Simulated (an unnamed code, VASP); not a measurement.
# CsSb2 in VASP and in the unnamed code

```xyz
3
Lattice="4.6642 0.0000 0.0000 -2.3321 4.0393 0.0000 0.0000 0.0000 5.0361" Properties=species:S:1:pos:R:3 pbc="T T T"
Cs    0.0000    0.0000    0.0000
Sb    0.0000    2.6929    2.5181
Sb    2.3321    1.3464    2.5181
```

Alike in both runs: task relaxation of cell and atoms; functional PBE; k mesh 6 × 6 × 4; occupations gaussian, width 0.1 eV; no spin polarisation.

|  | VASP | unnamed code |
| --- | --- | --- |
| version | VASP 6.6.1 | unnamed code |
| potentials or method | VASP PAW PBE potentials, release 64 (Cs_sv, Sb_d_GW), cutoff 500 eV | scalar-relativistic, plane waves, PAW |
| valence electrons in the cell | 39 | 39 |

The unnamed code gave:

* gap on the k mesh at the Fermi level, each at its own relaxed structure (eV): none
* relaxed volume (Å³/atom): 45.25
* relaxed cell length with the largest relative difference (Å): 5.862

Task: What did VASP give for the same quantities?

Result: gap on the k mesh at the Fermi level, each at its own relaxed structure (eV): none; relaxed volume (Å³/atom): 45.50; relaxed cell length with the largest relative difference (Å): 5.888.

A gap of «none» marks a metal or a gap that the smearing closes.

Spin-orbit coupling is off throughout. Noted on VASP's run: the volume moved by over 15 %.

Run times:

|  | VASP | unnamed code |
| --- | --- | --- |
| wall time | not given | 38 s |
| run on | 1 core | 1 thread |
| processor | Intel Xeon 6975P-C (Granite Rapids) | Arm Neoverse V1 |
| launch command | `mpirun -np 1 vasp_std > vasp.out` | `dft run input.yaml --threads 1 --pin off --max-ram 2560MiB --backend cpu --events-out ev --progress --plain --runs-dir out` |

Each time is that of a single run on a shared host, so it is rough. The unnamed code's time covers its whole relaxation, of 9 steps. The unnamed code was a development build.
